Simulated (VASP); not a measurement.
# BaPtPbSe3 (P4mm) in VASP: single point with PBE

Aim: the single point of BaPtPbSe3 with PBE.

All numbers are computed with VASP 6.6.1; they aren't measurements. Logs are shortened: lines on timing, memory, paths and dates and some standing lists are left out, and cuts for length are marked.

### 1 The cell of the first run

It takes space group P4mm (No. 99, tetragonal). Conventional cell: a = 4.633 Å, b = 4.633 Å, c = 9.761 Å, α = 90.00°, β = 90.00°, γ = 90.00°. Within 4.9 Å of Ba (site symmetry 4mm) lie 8 Se at 3.39 Å and 4 Ba at 4.63 Å and 4 Pt at 4.71 Å and 4 Pb at 4.88 Å. Pt (site symmetry 4mm) has 4 Se at 2.49 Å and 1 Pb at 2.76 Å within 3.3 Å. Within 3.6 Å of Pb (site symmetry 4mm) lie 1 Se at 2.75 Å and 1 Pt at 2.76 Å. Within 3.6 Å of Se (site symmetry 4mm) lie 1 Pb at 2.75 Å and 4 Ba at 3.39 Å. Within 3.4 Å of Se (site symmetry 2mm) lie 2 Pt at 2.49 Å and 4 Se at 3.28 Å and 2 Ba at 3.39 Å.

The cell was generated, and may not be a known phase.

### 2 Single point, PBE

INCAR

```
SYSTEM = BaPtPbSe3
PREC = Accurate
ENCUT = 500
EDIFF = 1E-6
ISMEAR = 0
SIGMA = 0.15
LREAL = .FALSE.
LASPH = .TRUE.
NELM = 120
ALGO = Normal
ISIF = 2
LWAVE = .FALSE.
LCHARG = .FALSE.
GGA = PE
NBANDS = 35
GGA_COMPAT = .FALSE.
```

KPOINTS

```
regular mesh
0
G
  3 3 2
  0 0 0
```

POSCAR

```
BaPtPbSe3
1.0
    4.6332629103      0.0000000000      0.0000000000
    0.0000000000      4.6332629103      0.0000000000
    0.0000000000      0.0000000000      9.7606523039
Ba Pt Pb Se
1 1 1 3
Direct
    0.5000000000      0.5000000000      0.0419219812
    0.0000000000      0.0000000000      0.6954095988
    0.0000000000      0.0000000000      0.4122786052
    0.0000000000      0.0000000000      0.1302157521
    0.5000000000      0.0000000000      0.7889135863
    0.0000000000      0.5000000000      0.7889135863
```

Potentials or basis: VASP PAW PBE potentials, release 64 (Ba_sv, Pt, Pb_d, Se).

The run is started by

```console
cat potpaw_PBE.64/Ba_sv/POTCAR potpaw_PBE.64/Pt/POTCAR potpaw_PBE.64/Pb_d/POTCAR potpaw_PBE.64/Se/POTCAR > POTCAR
mpirun -np 1 vasp_std > vasp.out
```

OUTCAR:

```text
SYSTEM = BaPtPbSe3
   PREC = Accurate
   ENCUT = 500
   EDIFF = 1E-6
   ISMEAR = 0
   LREAL = .FALSE.
   LASPH = .TRUE.
   NELM = 120
   ISIF = 2
   GGA = PE

 ion  position               nearest neighbor table
   1  0.500  0.500  0.042-   5 3.39   6 3.39   5 3.39   6 3.39   4 3.39   4 3.39   4 3.39   4 3.39

   2  0.000  0.000  0.695-   5 2.49   6 2.49   6 2.49   5 2.49   3 2.76
   3  0.000  0.000  0.412-   4 2.75   2 2.76
   4  0.000  0.000  0.130-   3 2.75   1 3.39   1 3.39   1 3.39   1 3.39
   5  0.500  0.000  0.789-   2 2.49   2 2.49   1 3.39   1 3.39
   6  0.000  0.500  0.789-   2 2.49   2 2.49   1 3.39   1 3.39

  LATTYP: Found a simple tetragonal cell.
 ALAT       =     4.6332629103
 C/A-ratio  =     2.1066476246

  Lattice vectors:

 A1 = (   4.6332629103,   0.0000000000,   0.0000000000)
 A2 = (   0.0000000000,   4.6332629103,   0.0000000000)
 A3 = (   0.0000000000,   0.0000000000,   9.7606523039)

Analysis of symmetry for initial positions (statically):
=====================================================================
 Subroutine PRICEL returns:
 Original cell was already a primitive cell.

 Routine SETGRP: Setting up the symmetry group for a
 simple tetragonal supercell.

 Subroutine GETGRP returns: Found  8 space group operations
 (whereof  8 operations were pure point group operations)
 out of a pool of 16 trial point group operations.

The static configuration has the point symmetry C_4v.

Analysis of symmetry for dynamics (positions and initial velocities):
=====================================================================
 Subroutine PRICEL returns:
 Original cell was already a primitive cell.

 Routine SETGRP: Setting up the symmetry group for a
 simple tetragonal supercell.

 Subroutine GETGRP returns: Found  8 space group operations
 (whereof  8 operations were pure point group operations)
 out of a pool of 16 trial point group operations.

The dynamic configuration has the point symmetry C_4v.

 Subroutine INISYM returns: Found  8 space group operations
 (whereof  8 operations are pure point group operations),
 and found     1 'primitive' translations

----------------------------------------------------------------------------------------

                                     Primitive cell

  volume of cell :     209.5331

  direct lattice vectors                    reciprocal lattice vectors
     4.633262910  0.000000000  0.000000000     0.215830619  0.000000000  0.000000000
     0.000000000  4.633262910  0.000000000     0.000000000  0.215830619  0.000000000
     0.000000000  0.000000000  9.760652304     0.000000000  0.000000000  0.102452169

  length of vectors
[... 79 lines left out ...]
   POTIM  = 0.5000    time-step for ionic-motion
   TEBEG  =    0.0;   TEEND  =   0.0 temperature during run
   PSTRESS=    0.0 pullay stress
   NELECT =      52.0000    total number of electrons
   NUPDOWN=      -1.0000    fix difference up-down
   EMIN   =  10.00;   EMAX   =-10.00  energy-range for DOS
   EFERMI =   0.00;   METHOD = LEGACY
   ISMEAR =     0;   SIGMA  =   0.15  broadening in eV -4-tet -1-fermi 0-gaus
   EFERMI_NEDOS =   21; number of points for ismear=-14 and -15
   IALGO  =     38    algorithm
   IMIX   =      4    mixing-type and parameters
     AMIX     =   0.40;   BMIX     =  1.00
     AMIX_MAG =   1.60;   BMIX_MAG =  1.00
  volume/ion in A,a.u.               =      34.92       235.67
  Fermi-wavevector in a.u.,A,eV,Ry     =   1.028786  1.944124 14.400414  1.058401
  Thomas-Fermi vector in A             =   2.162800
   LORBIT       =      0    0 simple, 1 ext, 2 COOP (PROOUT), +10 PAW based schemes
   GGA     = PE    functional components
   LHFCALC =     F    Hartree Fock is set to
   AEXX    =    0.0000 exact exchange contribution
   IVDW    =     0    specifies the selected vdW correction
   LEPSILON=     F    determine dielectric tensor
   LRPA    =     F    only Hartree local field effects (RPA)
 non-spin polarized calculation
 Gauss-broadening in eV      SIGMA  =   0.15
  energy-cutoff  :      500.00
  volume of cell :      209.53
 maximum number of plane-waves:      5356
 NGX is ok and might be reduce to    36

 number of electron      52.0000002 magnetization

 Free energy of the ion-electron system (eV)
  ---------------------------------------------------
  ext. energy  EPLUGINS =         0.00000000
  ---------------------------------------------------
  free energy    TOTEN  =       -25.04968587 eV

  energy without entropy =      -24.96693320  energy(sigma->0) =      -25.00830954

 E-fermi :   2.8175     XC(G=0):  -8.3191

 val. band max:        2.8059431931   @ k =   0.3333   0.3333   0.5000
 cond. band min:       2.9249827130   @ k =   0.3333   0.3333   0.5000
 fundamental gap:      0.1190395199
 Fermi energy:         2.8174544208

 k-point     1 :       0.0000    0.0000    0.0000
  band No.  band energies     occupation
      1     -24.8958      2.00000
      2     -14.6164      2.00000
      3     -14.6016      2.00000
      4     -14.5553      2.00000
      5     -14.4815      2.00000
      6     -14.4815      2.00000
[... 217 lines left out ...]
     34       7.4170      0.00000
     35       7.6522      0.00000

------------------------ aborting loop because EDIFF is reached ----------------------------------------

  FORCE on cell =-STRESS in cart. coord.  units (eV):
  Direction    XX          YY          ZZ          XY          YZ          ZX
  --------------------------------------------------------------------------------------
  -------------------------------------------------------------------------------------
  Total        0.2548220      0.2548220      0.2296277      0.0000000     -0.0000000      0.0000000
  in kB        1.9484745      1.9484745      1.7558283      0.0000000     -0.0000000      0.0000000
  external PRESSURE =       1.8842591 kB  Pullay stress =       0.0000000 kB

 VOLUME and BASIS-vectors are now :
 -----------------------------------------------------------------------------
  energy-cutoff  :      500.00
  volume of cell :      209.53
      direct lattice vectors                 reciprocal lattice vectors
     4.633262910  0.000000000  0.000000000     0.215830619  0.000000000  0.000000000
     0.000000000  4.633262910  0.000000000     0.000000000  0.215830619  0.000000000
     0.000000000  0.000000000  9.760652304     0.000000000  0.000000000  0.102452169

 POSITION                                       TOTAL-FORCE (eV/Angst)
 -----------------------------------------------------------------------------------
      2.31663      2.31663      0.40919         0.000000      0.000000      0.045560
      0.00000      0.00000      6.78765        -0.000000     -0.000000     -0.001244
      0.00000      0.00000      4.02411         0.000000     -0.000000      0.001655
      0.00000      0.00000      1.27099         0.000000     -0.000000      0.020313
      2.31663      0.00000      7.70031         0.000000     -0.000000     -0.033142
      0.00000      2.31663      7.70031         0.000000     -0.000000     -0.033142
 -----------------------------------------------------------------------------------
    total drift:                               -0.000000     -0.000000      0.000365

  FREE ENERGIE OF THE ION-ELECTRON SYSTEM (eV)
  ---------------------------------------------------
  free  energy   TOTEN  =       -25.0496858748 eV

  energy  without entropy=      -24.9669332020  energy(sigma->0) =      -25.00830954
```

stdout:

```text
POSCAR found type information on POSCAR BaPtPbSe
 POSCAR found :  4 types and       6 ions
 scaLAPACK will be used
 LDA part: xc-table for (Slater+PW92), standard interpolation
 POSCAR, INCAR and KPOINTS ok, starting setup
 FFT: planning ... GRIDC
 FFT: planning ... GRID_SOFT
 FFT: planning ... GRID
 WAVECAR not read
 entering main loop
```

Run time: 2.2 min. Hardware: 1 thread of Intel Xeon 8259CL, shared host; peak memory 0.29 GiB.

What came out:

| Property | Result |
| --- | --- |
| Free energy | -25.0497 eV |
| Pressure | 0.2 GPa |
| Largest force | 0.046 eV/Å |
| Band gap on the k mesh | zero (bands 26 and 27 overlap by 0.46 eV) |

Forces on the atoms (eV/Å):
```
Ba   0.000  0.000  0.046
Pt   0.000  0.000 -0.001
Pb   0.000  0.000  0.002
Se   0.000  0.000  0.020
Se   0.000  0.000 -0.033
Se   0.000  0.000 -0.033
```

Levels at points of the mesh, in eV from the Fermi level:
| k point | band 22 | band 23 | band 24 | band 25 | band 26 | band 27 | band 28 | band 29 | band 30 | band 31 |
| --- | --- | --- | --- | --- | --- | --- | --- | --- | --- | --- |
| (0.00, 0.00, 0.00) | -1.76 | -1.76 | -1.30 | 0.23 | 0.26 | 0.26 | 1.87 | 1.87 | 2.33 | 2.34 |
| (0.00, 0.00, 0.50) | -1.64 | -1.64 | -0.97 | 0.19 | 0.19 | 0.23 | 1.22 | 1.97 | 1.97 | 2.38 |

Caveat: the k points lie up to 0.45 Å⁻¹ apart; spin-orbit coupling is left out, which moves the levels of the heavy elements.

The gap in the log of VASP goes by the Fermi energy; the results here count the filled bands.